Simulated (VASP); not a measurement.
# NiO (Fm-3m) in VASP: further runs, part 2 of 2

VASP 6.6.1.

## Step 3: Single point, PBE, collinear spin, ferromagnetic start (9.38 Å³/atom)

This run uses another cell than the first one, of 9.38 Å³/atom.

The input, INCAR:

```
SYSTEM = NiO
ALGO = Normal ; EDIFF = 1E-6
ENCUT = 520 ; GGA = PE
ISIF = 2 ; ISMEAR = -1
ISPIN = 2 ; LASPH = .TRUE.
LCHARG = .FALSE. ; LMAXMIX = 4
LORBIT = 11 ; LREAL = .FALSE.
LWAVE = .FALSE. ; MAGMOM = 2 0
NBANDS = 19 ; NELM = 150
PREC = Accurate ; SIGMA = 0.05
```

The input, KPOINTS:

```
k-points
0
G
  19 19 19
  0 0 0
```

The input, POSCAR:

```
NiO
1.0
    0.0000000000      2.1089047752      2.1089047752
    2.1089047752      0.0000000000      2.1089047752
    2.1089047752      2.1089047752      0.0000000000
Ni O
1 1
Direct
    0.0000000000      0.0000000000      0.0000000000
    0.5000000000      0.5000000000      0.5000000000
```

Potentials or basis: VASP PAW PBE potentials, release 64 (Ni, O).

On the command line:

```
$ cat potpaw_PBE.64/Ni/POTCAR potpaw_PBE.64/O/POTCAR > POTCAR
$ mpirun -np 1 vasp_std > vasp.out
```

OUTCAR:

```text
SYSTEM = NiO
   EDIFF = 1E-6
   ENCUT = 520
   GGA = PE
   ISIF = 2
   ISMEAR = -1
   ISPIN = 2
   LASPH = .TRUE.
   LORBIT = 11
   LREAL = .FALSE.
   NELM = 150
   PREC = Accurate

 ion  position               nearest neighbor table
   1  0.000  0.000  0.000-   2 2.11   2 2.11   2 2.11   2 2.11   2 2.11   2 2.11
   2  0.500  0.500  0.500-   1 2.11   1 2.11   1 2.11   1 2.11   1 2.11   1 2.11

  LATTYP: Found a face centered cubic cell.
 ALAT       =     4.2178095504

  Lattice vectors:

 A1 = (   0.0000000000,   2.1089047752,   2.1089047752)
 A2 = (   2.1089047752,   0.0000000000,   2.1089047752)
 A3 = (   2.1089047752,   2.1089047752,   0.0000000000)

Analysis of symmetry for initial positions (statically):
=====================================================================
 Subroutine PRICEL returns:
 Original cell was already a primitive cell.

 Routine SETGRP: Setting up the symmetry group for a
 face centered cubic supercell.

 Subroutine GETGRP returns: Found 48 space group operations
 (whereof 48 operations were pure point group operations)
 out of a pool of 48 trial point group operations.

The static configuration has the point symmetry O_h .

Analysis of symmetry for dynamics (positions and initial velocities):
=====================================================================
 Subroutine PRICEL returns:
 Original cell was already a primitive cell.

 Routine SETGRP: Setting up the symmetry group for a
 face centered cubic supercell.

 Subroutine GETGRP returns: Found 48 space group operations
 (whereof 48 operations were pure point group operations)
 out of a pool of 48 trial point group operations.

The dynamic configuration has the point symmetry O_h .

Analysis of structural, dynamic, and magnetic symmetry:
=====================================================================
 Subroutine PRICEL returns:
 Original cell was already a primitive cell.

 Routine SETGRP: Setting up the symmetry group for a
 face centered cubic supercell.

 Subroutine GETGRP returns: Found 48 space group operations
 (whereof 48 operations were pure point group operations)
 out of a pool of 48 trial point group operations.

The overall configuration has the point symmetry O_h .

 Subroutine INISYM returns: Found 48 space group operations
 (whereof 48 operations are pure point group operations),
 and found     1 'primitive' translations

----------------------------------------------------------------------------------------

                                     Primitive cell

  volume of cell :      18.7586

  direct lattice vectors                    reciprocal lattice vectors
     0.000000000  2.108904775  2.108904775    -0.237089889  0.237089889  0.237089889
     2.108904775  0.000000000  2.108904775     0.237089889 -0.237089889  0.237089889
     2.108904775  2.108904775  0.000000000     0.237089889  0.237089889 -0.237089889

  length of vectors
     2.982441735  2.982441735  2.982441735     0.410651734  0.410651734  0.410651734

  position of ions in fractional coordinates (direct lattice)
     0.000000000  0.000000000  0.000000000
     0.500000000  0.500000000  0.500000000

  ion indices of the primitive-cell ions
   primitive index   ion index
                 1           1
                 2           2

----------------------------------------------------------------------------------------

 KPOINTS: k-points

[... 62 lines left out ...]
   LNONCOLLINEAR =      F non collinear calculations
   LSORBIT =      F    spin-orbit coupling
   LASPH  =      T    aspherical Exc in radial PAW
   ENCUT  =  520.0 eV  38.22 Ry    6.18 a.u.   5.55  5.55  5.55*2*pi/ulx,y,z
   NELM   =    150;   NELMIN=  2; NELMDL= -5     # of ELM steps
   EDIFF  = 0.1E-05   stopping-criterion for ELM
   LREAL  =      F    real-space projection
   EDIFFG = 0.1E-04   stopping-criterion for IOM
   NSW    =      0    number of steps for IOM
   IBRION =     -1    ionic relax: 0-MD 1-quasi-New 2-CG
   NFREE  =      0    steps in history (QN), initial steepest desc. (CG)
   ISIF   =      2    stress and relaxation
   ISYM   =      2    0-nonsym 1-usesym 2-fastsym
   POTIM  = 0.5000    time-step for ionic-motion
   TEBEG  =    0.0;   TEEND  =   0.0 temperature during run
   PSTRESS=    0.0 pullay stress
   NELECT =      16.0000    total number of electrons
   NUPDOWN=      -1.0000    fix difference up-down
   EMIN   =  10.00;   EMAX   =-10.00  energy-range for DOS
   EFERMI =   0.00;   METHOD = LEGACY
   ISMEAR =    -1;   SIGMA  =   0.05  broadening in eV -4-tet -1-fermi 0-gaus
   EFERMI_NEDOS =   21; number of points for ismear=-14 and -15
   IALGO  =     38    algorithm
   IMIX   =      4    mixing-type and parameters
     AMIX     =   0.40;   BMIX     =  1.00
     AMIX_MAG =   1.60;   BMIX_MAG =  1.00
  volume/ion in A,a.u.               =       9.38        63.29
  Fermi-wavevector in a.u.,A,eV,Ry     =   1.552558  2.933909 32.795981  2.410437
  Thomas-Fermi vector in A             =   2.656916
   LORBIT       =     11    0 simple, 1 ext, 2 COOP (PROOUT), +10 PAW based schemes
   GGA     = PE    functional components
   LHFCALC =     F    Hartree Fock is set to
   AEXX    =    0.0000 exact exchange contribution
   IVDW    =     0    specifies the selected vdW correction
   LEPSILON=     F    determine dielectric tensor
   LRPA    =     F    only Hartree local field effects (RPA)
 spin polarized calculation
  energy-cutoff  :      520.00
  volume of cell :       18.76
 maximum number of plane-waves:       531
   NGX = 11   NGY = 11   NGZ = 11

 number of electron      16.0000015 magnetization       1.7645743

 Free energy of the ion-electron system (eV)
  ---------------------------------------------------
  ext. energy  EPLUGINS =         0.00000000
  ---------------------------------------------------
  free energy    TOTEN  =       -11.48379101 eV

  energy without entropy =      -11.47436747  energy(sigma->0) =      -11.47907924

 E-fermi :   7.4633     XC(G=0): -12.5076

 val. band max:        7.4626375101   @ k =   0.2105   0.1053   0.0000
 cond. band min:       7.4718474502   @ k =   0.3158   0.2105   0.0526
 fundamental gap:      0.0092099402
 Fermi energy:         7.4632504606

 spin component 1

 k-point     1 :       0.0000    0.0000    0.0000
  band No.  band energies     occupation
      1     -12.6182      1.00000
      2       4.3669      1.00000
      3       4.3669      1.00000
      4       4.6008      1.00000
      5       4.6008      1.00000
      6       4.6008      1.00000
[... 517 lines left out ...]
     18      37.5122      0.00000
     19      38.4711      0.00000

 [... further k-points ...]

 spin component 2

 k-point     1 :       0.0000    0.0000    0.0000
  band No.  band energies     occupation
      1     -12.1765      1.00000
      2       5.1087      1.00000
      3       5.1087      1.00000
      4       5.1087      1.00000
      5       5.6945      1.00000
      6       5.6948      1.00000
[... 517 lines left out ...]
     18      37.9883      0.00000
     19      39.0275      0.00000

 [... further k-points ...]

------------------------ aborting loop because EDIFF is reached ----------------------------------------

  FORCE on cell =-STRESS in cart. coord.  units (eV):
  Direction    XX          YY          ZZ          XY          YZ          ZX
  --------------------------------------------------------------------------------------
  -------------------------------------------------------------------------------------
  Total       -0.0816247     -0.0816247     -0.0816247     -0.0000000     -0.0000000      0.0000000
  in kB       -6.9715782     -6.9715782     -6.9715782     -0.0000000     -0.0000000      0.0000000
  external PRESSURE =      -6.9715782 kB  Pullay stress =       0.0000000 kB

 VOLUME and BASIS-vectors are now :
 -----------------------------------------------------------------------------
  energy-cutoff  :      520.00
  volume of cell :       18.76
      direct lattice vectors                 reciprocal lattice vectors
     0.000000000  2.108904775  2.108904775    -0.237089889  0.237089889  0.237089889
     2.108904775  0.000000000  2.108904775     0.237089889 -0.237089889  0.237089889
     2.108904775  2.108904775  0.000000000     0.237089889  0.237089889 -0.237089889

 POSITION                                       TOTAL-FORCE (eV/Angst)
 -----------------------------------------------------------------------------------
      0.00000      0.00000      0.00000         0.000000      0.000000      0.000000
      2.10890      2.10890      2.10890        -0.000000     -0.000000     -0.000000
 -----------------------------------------------------------------------------------
    total drift:                                0.000000     -0.000000     -0.000000

  FREE ENERGIE OF THE ION-ELECTRON SYSTEM (eV)
  ---------------------------------------------------
  free  energy   TOTEN  =       -11.4837910097 eV

  energy  without entropy=      -11.4743674722  energy(sigma->0) =      -11.47907924

 total charge

# of ion       s       p       d       tot
------------------------------------------
    1        0.323   0.383   8.227   8.932
    2        1.557   3.408   0.000   4.965
--------------------------------------------------
tot          1.879   3.791   8.227  13.897

 magnetization (x)

# of ion       s       p       d       tot
------------------------------------------
    1        0.011   0.014   1.425   1.451
    2        0.027   0.242   0.000   0.269
--------------------------------------------------
tot          0.038   0.257   1.425   1.720
```

stdout:

```text
POSCAR found type information on POSCAR NiO
 POSCAR found :  2 types and       2 ions
 scaLAPACK will be used
 LDA part: xc-table for (Slater+PW92), standard interpolation
 POSCAR, INCAR and KPOINTS ok, starting setup
 FFT: planning ... GRIDC
 FFT: planning ... GRID_SOFT
 FFT: planning ... GRID
 WAVECAR not read
 entering main loop
```

Run time: 1.8 min. Hardware: 1 thread of Intel Xeon Platinum 8488C (Sapphire Rapids), shared host; peak memory 0.24 GiB.

What came out:

| Quantity | Value |
| --- | --- |
| Free energy | -11.4838 eV |
| Pressure | -0.7 GPa |
| Net moment | 1.76 μB per cell |
| Site moments | Ni +1.45; O +0.27 μB |
| Valence electrons inside the program's atomic spheres | Ni 8.93; O 4.96 |

Levels at points of the mesh, in eV from the Fermi level:
Spin up:
| k point | band 7 | band 8 | band 9 | band 10 | band 11 | band 12 |
| --- | --- | --- | --- | --- | --- | --- |
| (0.00, 0.00, 0.00) | -2.59 | -2.59 | -2.59 | 1.39 | 17.77 | 18.71 |
Spin down:
| k point | band 5 | band 6 | band 7 | band 8 | band 9 | band 10 |
| --- | --- | --- | --- | --- | --- | --- |
| (0.00, 0.00, 0.00) | -1.77 | -1.77 | -1.77 | -0.54 | -0.54 | 1.73 |

Caveat: a cell with one magnetic atom can't hold antiferromagnetic order, which such compounds often take; semilocal functionals often make such compounds metallic where correlation or magnetic order opens a gap, which also shifts bond lengths. With open d or f shells a metallic result of PBE can be an artefact of self-interaction; +U or a hybrid may open a gap.
